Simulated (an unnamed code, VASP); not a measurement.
Two plane-wave programs on IrRh2

```
Ir Rh
1.0
     2.73187    0.00000    0.00000
    -1.36594    2.36587    0.00000
     0.00000    0.00000   26.44705
Ir Rh
4 8
Cartesian
  0.0000 1.5772 3.3059
  0.0000 1.5772 16.5294
  1.3659 0.7886 9.9176
  1.3659 0.7886 23.1412
  0.0000 1.5772 12.1123
  0.0000 1.5772 25.3358
  0.0000 1.5772 7.7230
  0.0000 1.5772 20.9465
  1.3659 0.7886 1.1112
  1.3659 0.7886 14.3348
  1.3659 0.7886 5.5005
  1.3659 0.7886 18.7240
```

Alike in both runs: task single point; functional PBE; k mesh 12 × 12 × 1; occupations gaussian, width 0.2 eV; no spin polarisation.

|  | VASP | unnamed code |
| --- | --- | --- |
| version | VASP 6.6.1 | unnamed code |
| potentials or method | VASP PAW PBE potentials, release 64 (Ir, Rh_pv) | scalar-relativistic, plane waves, PAW |
| plane-wave cutoff (eV) | 500 | 420 |
| valence electrons in the cell | 156 | 204 |

```tsv
	VASP	unnamed code	unnamed code less VASP
gap on the k mesh at the Fermi level (eV)	none	none	-
pressure (GPa)	0.5	0.2	-0.20
traceless stress, the component that is largest in VASP (GPa)	0.83	0.81	-0.015
rms of the force components (eV/Å)	0.005	0.002	-0.0033
```

Atom by atom the forces differ by 0.007 eV/Å (rms over components). A gap of «none» marks a metal or a gap that the smearing closes. The functional is the same, so the differences come from potentials, cutoffs and numerics. VASP's potentials hold 156 valence electrons a cell and the unnamed code's 204, so a difference there can come from the potentials and not from the codes.

Neither program's run includes spin-orbit coupling.

Run times:

|  | VASP | unnamed code |
| --- | --- | --- |
| wall time | not given | 5.6 s |
| run on | 4 cores (one MPI rank each) | 4 threads |
| processor | AMD EPYC 9R45 (Zen 5) | Arm Neoverse V2 |
| launch command | `mpirun -np 4 vasp_std > vasp.out` | `dft run input.yaml --threads 4 --pin off --max-ram 8192MiB --backend cpu --events-out ev --progress --plain --runs-dir out` |

Each run was timed once on a host shared with other jobs, which can slow it. A run may also have computed things that aren't shown. The unnamed code was a development build. These times show the scale of the cost.
